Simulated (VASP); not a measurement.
# Sn2TeO3 (P-6m2) in VASP: single point with PBE

Aim: the single point of Sn2TeO3 with PBE.

All numbers are computed with VASP 6.6.1; they aren't measurements. Logs are shortened: lines on timing, memory, paths and dates and some standing lists are left out, and cuts for length are marked.

### 1 The cell of the first run

Symmetry: P-6m2, No. 187, hexagonal system. The conventional cell has a = 4.828 Å, b = 4.828 Å, c = 6.690 Å, α = 90.00°, β = 90.00°, γ = 120.00°. Sn (site symmetry 3m) has 3 O at 2.09 Å within 2.8 Å. Within 4.4 Å of Te (site symmetry -6m2) lie 6 Sn at 3.34 Å and 12 O at 4.13 Å. O (site symmetry mm2) has 2 Sn at 2.09 Å and 4 O at 2.30 to 2.53 Å within 2.8 Å.

The cell was generated, and may not be a known phase.

### 2 Single point, PBE

Input file INCAR:

```
PREC = Accurate ; ENCUT = 600
EDIFF = 1E-6 ; ISMEAR = 0
SIGMA = 0.15 ; LREAL = False
LASPH = True ; NELM = 120
ALGO = Normal ; ISIF = 2
LWAVE = False ; LCHARG = True
GGA = PE ; LELF = True
LVHAR = True ; NBANDS = 35
GGA_COMPAT = False
```

Input file KPOINTS:

```
Automatic mesh
0
Gamma
  3 3 2
```

Input file POSCAR:

```
Sn2TeO3
1.0
    4.8280144735      0.0000000000      0.0000000000
   -2.4140072367      4.1811831839      0.0000000000
    0.0000000000      0.0000000000      6.6901063141
Sn Te O
2 1 3
Direct
    0.0000000000      0.0000000000      0.7241050910
    0.0000000000      0.0000000000      0.2758949090
    0.6666666667      0.3333333333      0.0000000000
    0.1744242267      0.8255757733      0.5000000000
    0.1744242267      0.3488484535      0.5000000000
    0.6511515465      0.8255757733      0.5000000000
```

Potentials or basis: VASP PAW PBE potentials, release 64 (Sn_d, Te, O).

On the command line:

```console
$ cat potpaw_PBE.64/Sn_d/POTCAR potpaw_PBE.64/Te/POTCAR potpaw_PBE.64/O/POTCAR > POTCAR
$ mpirun -np 1 vasp_std > vasp.out
```

OUTCAR:

```text
PREC = Accurate
   ENCUT = 600
   EDIFF = 1E-6
   ISMEAR = 0
   LREAL = False
   LASPH = True
   NELM = 120
   ISIF = 2
   GGA = PE

 ion  position               nearest neighbor table
   1  0.000  0.000  0.724-   4 2.09   5 2.09   6 2.09   2 3.00   3 3.34   3 3.34   3 3.34   2 3.69

   2  0.000  0.000  0.276-   4 2.09   5 2.09   6 2.09   1 3.00   3 3.34   3 3.34   3 3.34   1 3.69

   3  0.667  0.333  0.000-   1 3.34   2 3.34   1 3.34   2 3.34   1 3.34   2 3.34
   4  0.174  0.826  0.500-   1 2.09   2 2.09
   5  0.174  0.349  0.500-   1 2.09   2 2.09
   6  0.651  0.826  0.500-   1 2.09   2 2.09

  LATTYP: Found a hexagonal cell.
 ALAT       =     4.8280144735
 C/A-ratio  =     1.3856848091

  Lattice vectors:

 A1 = (   4.8280144735,   0.0000000000,   0.0000000000)
 A2 = (  -2.4140072367,   4.1811831839,   0.0000000000)
 A3 = (   0.0000000000,   0.0000000000,   6.6901063141)

Analysis of symmetry for initial positions (statically):
=====================================================================
 Subroutine PRICEL returns:
 Original cell was already a primitive cell.

 Routine SETGRP: Setting up the symmetry group for a
 hexagonal supercell.

 Subroutine GETGRP returns: Found 12 space group operations
 (whereof 12 operations were pure point group operations)
 out of a pool of 24 trial point group operations.

The static configuration has the point symmetry D_3h.

Analysis of symmetry for dynamics (positions and initial velocities):
=====================================================================
 Subroutine PRICEL returns:
 Original cell was already a primitive cell.

 Routine SETGRP: Setting up the symmetry group for a
 hexagonal supercell.

 Subroutine GETGRP returns: Found 12 space group operations
 (whereof 12 operations were pure point group operations)
 out of a pool of 24 trial point group operations.

The dynamic configuration has the point symmetry D_3h.

 Subroutine INISYM returns: Found 12 space group operations
 (whereof 12 operations are pure point group operations),
 and found     1 'primitive' translations

----------------------------------------------------------------------------------------

                                     Primitive cell

  volume of cell :     135.0519

  direct lattice vectors                    reciprocal lattice vectors
     4.828014473  0.000000000  0.000000000     0.207124483  0.119583376  0.000000000
    -2.414007237  4.181183184  0.000000000     0.000000000  0.239166752  0.000000000
     0.000000000  0.000000000  6.690106314     0.000000000  0.000000000  0.149474456

  length of vectors
     4.828014473  4.828014473  6.690106314     0.239166752  0.239166752  0.149474456

  position of ions in fractional coordinates (direct lattice)
     0.000000000  0.000000000  0.724105091
     0.000000000  0.000000000  0.275894909
     0.666666667  0.333333333  0.000000000
     0.174424227  0.825575773  0.500000000
     0.174424227  0.348848453  0.500000000
     0.651151547  0.825575773  0.500000000

  ion indices of the primitive-cell ions
   primitive index   ion index
                 1           1
                 2           2
                 3           3
                 4           4
                 5           5
                 6           6

----------------------------------------------------------------------------------------

 KPOINTS: Automatic mesh

Automatic generation of k-mesh.
 Grid dimensions read from file:
 generate k-points for:    3    3    2

 Generating k-lattice:

  Cartesian coordinates                     Fractional coordinates (reciprocal lattice)
     0.069041494  0.039861125  0.000000000     0.333333333 -0.000000000  0.000000000
     0.000000000  0.079722251  0.000000000     0.000000000  0.333333333  0.000000000
     0.000000000  0.000000000  0.074737228     0.000000000  0.000000000  0.500000000

  Length of vectors
     0.079722251  0.079722251  0.074737228

  Shift w.r.t. Gamma in fractional coordinates (k-lattice)
     0.000000000  0.000000000  0.000000000

 Subroutine IBZKPT returns following result:
 ===========================================

 Found      6 irreducible k-points:

 Following reciprocal coordinates:
            Coordinates               Weight
  0.000000  0.000000  0.000000      1.000000
  0.333333  0.000000  0.000000      6.000000
  0.333333  0.333333  0.000000      2.000000
  0.000000  0.000000  0.500000      1.000000
  0.333333  0.000000  0.500000      6.000000
  0.333333  0.333333  0.500000      2.000000
   k-points           NKPTS =      6   k-points in BZ     NKDIM =      6   number of bands    NBANDS=     35
   number of dos      NEDOS =    301   number of ions     NIONS =      6
   total plane-waves  NPLWV =  86400
   dimension x,y,z NGX =    40 NGY =   40 NGZ =   54
   dimension x,y,z NGXF=    80 NGYF=   80 NGZF=  108
   ions per type =               2   1   3
   NGX,Y,Z   is equivalent  to a cutoff of  13.77, 13.77, 13.42 a.u.
   NGXF,Y,Z  is equivalent  to a cutoff of  27.55, 27.55, 26.84 a.u.
 SYSTEM =  unknown system
   PREC   = accura    normal or accurate (medium, high low for compatibility)
   ISTART =      0    job   : 0-new  1-cont  2-samecut
   ICHARG =      2    charge: 1-file 2-atom 10-const
   ISPIN  =      1    spin polarized calculation?
   LNONCOLLINEAR =      F non collinear calculations
   LSORBIT =      F    spin-orbit coupling
   LASPH  =      T    aspherical Exc in radial PAW
   ENCUT  =  600.0 eV  44.10 Ry    6.64 a.u.   9.64  9.64 13.36*2*pi/ulx,y,z
   NELM   =    120;   NELMIN=  2; NELMDL= -5     # of ELM steps
   EDIFF  = 0.1E-05   stopping-criterion for ELM
   LREAL  =      F    real-space projection
   EDIFFG = 0.1E-04   stopping-criterion for IOM
   NSW    =      0    number of steps for IOM
   IBRION =     -1    ionic relax: 0-MD 1-quasi-New 2-CG
   NFREE  =      0    steps in history (QN), initial steepest desc. (CG)
   ISIF   =      2    stress and relaxation
   ISYM   =      2    0-nonsym 1-usesym 2-fastsym
   POTIM  = 0.5000    time-step for ionic-motion
   TEBEG  =    0.0;   TEEND  =   0.0 temperature during run
   PSTRESS=    0.0 pullay stress
   NELECT =      52.0000    total number of electrons
   NUPDOWN=      -1.0000    fix difference up-down
   EMIN   =  10.00;   EMAX   =-10.00  energy-range for DOS
   EFERMI =   0.00;   METHOD = LEGACY
   ISMEAR =     0;   SIGMA  =   0.15  broadening in eV -4-tet -1-fermi 0-gaus
   EFERMI_NEDOS =   21; number of points for ismear=-14 and -15
   IALGO  =     38    algorithm
   IMIX   =      4    mixing-type and parameters
     AMIX     =   0.40;   BMIX     =  1.00
     AMIX_MAG =   1.60;   BMIX_MAG =  1.00
  volume/ion in A,a.u.               =      22.51       151.90
  Fermi-wavevector in a.u.,A,eV,Ry     =   1.190992  2.250649 19.299362  1.418463
  Thomas-Fermi vector in A             =   2.327064
   LORBIT       =      0    0 simple, 1 ext, 2 COOP (PROOUT), +10 PAW based schemes
   GGA     = PE    functional components
   LHFCALC =     F    Hartree Fock is set to
   AEXX    =    0.0000 exact exchange contribution
   IVDW    =     0    specifies the selected vdW correction
   LEPSILON=     F    determine dielectric tensor
   LRPA    =     F    only Hartree local field effects (RPA)
 non-spin polarized calculation
 Gauss-broadening in eV      SIGMA  =   0.15
  energy-cutoff  :      600.00
  volume of cell :      135.05
 maximum number of plane-waves:      4539
 NGX is ok and might be reduce to    40

 number of electron      51.9999983 magnetization

 Free energy of the ion-electron system (eV)
  ---------------------------------------------------
  ext. energy  EPLUGINS =         0.00000000
  ---------------------------------------------------
  free energy    TOTEN  =       -27.13301433 eV

  energy without entropy =      -27.05248771  energy(sigma->0) =      -27.09275102

 E-fermi :   3.6170     XC(G=0):  -8.9323

 val. band max:        3.3857712329   @ k =   0.3333   0.3333   0.0000
 cond. band min:       3.6200637556   @ k =   0.3333   0.0000   0.0000
 fundamental gap:      0.2342925227
 Fermi energy:         3.6170248623

 k-point     1 :       0.0000    0.0000    0.0000
  band No.  band energies     occupation
      1     -17.6989      2.00000
      2     -17.6989      2.00000
      3     -17.5680      2.00000
      4     -17.3413      2.00000
      5     -17.3413      2.00000
      6     -17.3166      2.00000
[... 27 lines left out ...]
     34      10.3827      0.00000
     35      12.0053      0.00000

 k-point     2 :       0.3333    0.0000    0.0000
  band No.  band energies     occupation
      1     -17.7336      2.00000
      2     -17.6998      2.00000
      3     -17.5548      2.00000
      4     -17.3420      2.00000
      5     -17.3395      2.00000
      6     -17.3167      2.00000
[... 27 lines left out ...]
     34      10.4690      0.00000
     35      11.7740      0.00000

 k-point     3 :       0.3333    0.3333    0.0000
  band No.  band energies     occupation
      1     -17.7460      2.00000
      2     -17.7029      2.00000
      3     -17.5500      2.00000
      4     -17.3406      2.00000
      5     -17.3404      2.00000
      6     -17.3154      2.00000
[... 27 lines left out ...]
     34      10.3902      0.00000
     35      10.7822      0.00000

 k-point     4 :       0.0000    0.0000    0.5000
  band No.  band energies     occupation
      1     -17.6920      2.00000
      2     -17.6920      2.00000
      3     -17.5400      2.00000
      4     -17.3445      2.00000
      5     -17.3445      2.00000
      6     -17.3141      2.00000
[... 27 lines left out ...]
     34      10.4217      0.00000
     35      10.6871      0.00000

 k-point     5 :       0.3333    0.0000    0.5000
  band No.  band energies     occupation
      1     -17.7259      2.00000
      2     -17.6928      2.00000
      3     -17.5266      2.00000
      4     -17.3458      2.00000
      5     -17.3425      2.00000
      6     -17.3143      2.00000
[... 27 lines left out ...]
     34      10.6394      0.00000
     35      11.7892      0.00000

 k-point     6 :       0.3333    0.3333    0.5000
  band No.  band energies     occupation
      1     -17.7393      2.00000
      2     -17.6947      2.00000
      3     -17.5215      2.00000
      4     -17.3447      2.00000
      5     -17.3434      2.00000
      6     -17.3131      2.00000
[... 27 lines left out ...]
     34      10.3120      0.00000
     35      11.0358      0.00000

------------------------ aborting loop because EDIFF is reached ----------------------------------------

  FORCE on cell =-STRESS in cart. coord.  units (eV):
  Direction    XX          YY          ZZ          XY          YZ          ZX
  --------------------------------------------------------------------------------------
  -------------------------------------------------------------------------------------
  Total       -0.0902392     -0.0902392      0.5466760     -0.0000000      0.0000000      0.0000000
  in kB       -1.0705454     -1.0705454      6.4854459     -0.0000000      0.0000000      0.0000000
  external PRESSURE =       1.4481184 kB  Pullay stress =       0.0000000 kB

 VOLUME and BASIS-vectors are now :
 -----------------------------------------------------------------------------
  energy-cutoff  :      600.00
  volume of cell :      135.05
      direct lattice vectors                 reciprocal lattice vectors
     4.828014473  0.000000000  0.000000000     0.207124483  0.119583376  0.000000000
    -2.414007237  4.181183184  0.000000000     0.000000000  0.239166752  0.000000000
     0.000000000  0.000000000  6.690106314     0.000000000  0.000000000  0.149474456

 POSITION                                       TOTAL-FORCE (eV/Angst)
 -----------------------------------------------------------------------------------
      0.00000      0.00000      4.84434        -0.000000      0.000000      0.144077
      0.00000      0.00000      1.84577         0.000000      0.000000     -0.144077
      2.41401      1.39373      0.00000        -0.000000      0.000000     -0.000000
     -1.15082      3.45188      3.34505         0.088071     -0.050848     -0.000000
     -0.00000      1.45860      3.34505         0.000000      0.101695     -0.000000
      1.15082      3.45188      3.34505        -0.088071     -0.050848     -0.000000
 -----------------------------------------------------------------------------------
    total drift:                                0.000001     -0.000000      0.000000

  FREE ENERGIE OF THE ION-ELECTRON SYSTEM (eV)
  ---------------------------------------------------
  free  energy   TOTEN  =       -27.1330143296 eV

  energy  without entropy=      -27.0524877062  energy(sigma->0) =      -27.09275102
```

Wall time 59 s (1 thread of Intel Xeon Platinum 8259CL at 2.50GHz (Skylake/Cascade Lake), shared host); peak memory 0.29 GiB.

What came out:

```
Free energy            : -27.1330 eV
Pressure               : 0.1 GPa
Largest force          : 0.144 eV/Å
Band gap on the k mesh : zero (bands 26 and 27 overlap by 0.82 eV)
```

Forces in eV/Å, atoms in the order of the input:
```
Sn   0.000  0.000  0.144
Sn   0.000  0.000 -0.144
Te   0.000  0.000  0.000
O    0.088 -0.051  0.000
O    0.000  0.102  0.000
O   -0.088 -0.051  0.000
```

Stress tensor (GPa, compression positive):
```
-0.11  0.00  0.00
 0.00 -0.11  0.00
 0.00  0.00  0.65
```

Caveat: the k points lie up to 0.50 Å⁻¹ apart, too coarse for converged energies and pressures of a metal; spin-orbit coupling is left out, which moves the levels of the heavy elements.

The gap in the log of VASP goes by the Fermi energy; the results here count the filled bands.